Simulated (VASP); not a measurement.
Input of a VASP 6.6.1 run:

Contents of INCAR:

```
SYSTEM = MgO
  PREC = Accurate
  ENCUT = 520
  EDIFF = 1E-8
  ISMEAR = 0
  SIGMA = 0.01
  LREAL = .False.
  LASPH = .True.
  NELM = 120
  ALGO = Normal
  ISIF = 2
  LWAVE = .False.
  LCHARG = .False.
  GGA = PS
  LEPSILON = .True.
  GGA_COMPAT = .False.
```

KPOINTS

```
regular mesh
0
Gamma
  9 9 9
  0 0 0
```

Contents of POSCAR:

```
MgO
1.0
    2.9818690000      0.0000000000      0.0000000000
    1.4909345000      2.5823743048      0.0000000000
    1.4909345000      0.8607914349      2.4346858433
Mg O
1 1
Direct
    0.0000000000      0.0000000000      0.0000000000
    0.5000000000      0.5000000000      0.5000000000
```

Potentials or basis: VASP PAW PBE potentials, release 64 (Mg, O).

Run with:

```sh
$ cat potpaw_PBE.64/Mg/POTCAR potpaw_PBE.64/O/POTCAR > POTCAR
$ mpirun -np 1 vasp_std > vasp.out
```

Question: What does it give for the electronic dielectric tensor (diagonal)?

Answer: 3.17.

Question: Estimate the Born charges (mean of the diagonal).

Answer: Mg +1.97; O -1.97 e.

Question: Predict the band gap on the k mesh.

Answer: 4.60 eV.

Electronic dielectric tensor:
```
3.17 0.00 0.00
0.00 3.17 0.00
0.00 0.00 3.17
```

 Expect the measured gap to be larger: semilocal functionals such as PBEsol lack the derivative discontinuity.

Time and hardware: the VASP run behind this (2 atoms in its input) took 70 s of wall time on one MPI rank of Intel Xeon 8481C. The host was shared with other jobs.
